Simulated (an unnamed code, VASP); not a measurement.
# One calculation of Cl, two programs

Contents of INCAR:

```
PREC = Accurate
ENCUT = 600
EDIFF = 1E-6
ISMEAR = 0
SIGMA = 0.1
LREAL = F
LASPH = T
NELM = 80
ALGO = Normal
ISIF = 3
LWAVE = F
LCHARG = F
GGA = PE
IBRION = 2
NSW = 90
EDIFFG = -0.04
```

File KPOINTS:

```
Automatic mesh
0
Gamma
  6 6 6
```

File POSCAR:

```
Cl
1.0
    3.2936102132      0.0000000000      0.0000000000
   -1.6468051066      2.8523501148      0.0000000000
    0.0000000000      0.0000000000      3.0774670430
Cl
1
Direct
    0.0000000000      0.0000000000      0.0000000000
```

Input for the unnamed code:

```yaml
crystal:
  lattice:
    - [3.2936102132, 0.0, 0.0]
    - [-1.6468051066, 2.8523501148, 0.0]
    - [0.0, 0.0, 3.077467043]
  atoms:
    - { symbol: Cl, position: [0.0, 0.0, 0.0] }
basis:
  ecutwfc: 420
kpoints:
  mp_grid: { grid: [6, 6, 6] }
hamiltonian:
  xc: pbe
scf:
  occupations: { method: gaussian, width: 0.1 }
  lower_state_search: "off"
output:
  forces: true
  stress: true
  eigenvalues: true
relax:
  adjacent_minimum: "off"
  f_tol: 0.04
  max_steps: 70
  cell: { stress_tol: 0.4 }
```

Alike in both runs: task relaxation of cell and atoms; functional PBE; k mesh 6 × 6 × 6; occupations gaussian, width 0.1 eV; no spin polarisation.

|  | VASP | unnamed code |
| --- | --- | --- |
| version | VASP 6.6.1 | unnamed code |
| potentials or method | VASP PAW PBE potentials, release 64 (Cl), cutoff 600 eV | scalar-relativistic, plane waves, PAW |
| valence electrons in the cell | 7 | 7 |

The unnamed code gave:

* relaxed volume (Å³/atom): 36.81
* relaxed cell length with the largest relative difference (Å): 4.349

Problem. Which values does VASP return?

Solution. Relaxed volume (Å³/atom): 36.06; relaxed cell length with the largest relative difference (Å): 4.309.

The k mesh is coarse, so the values compare programs but aren't converged. Noted on VASP's run: the volume moved by over 15 %.
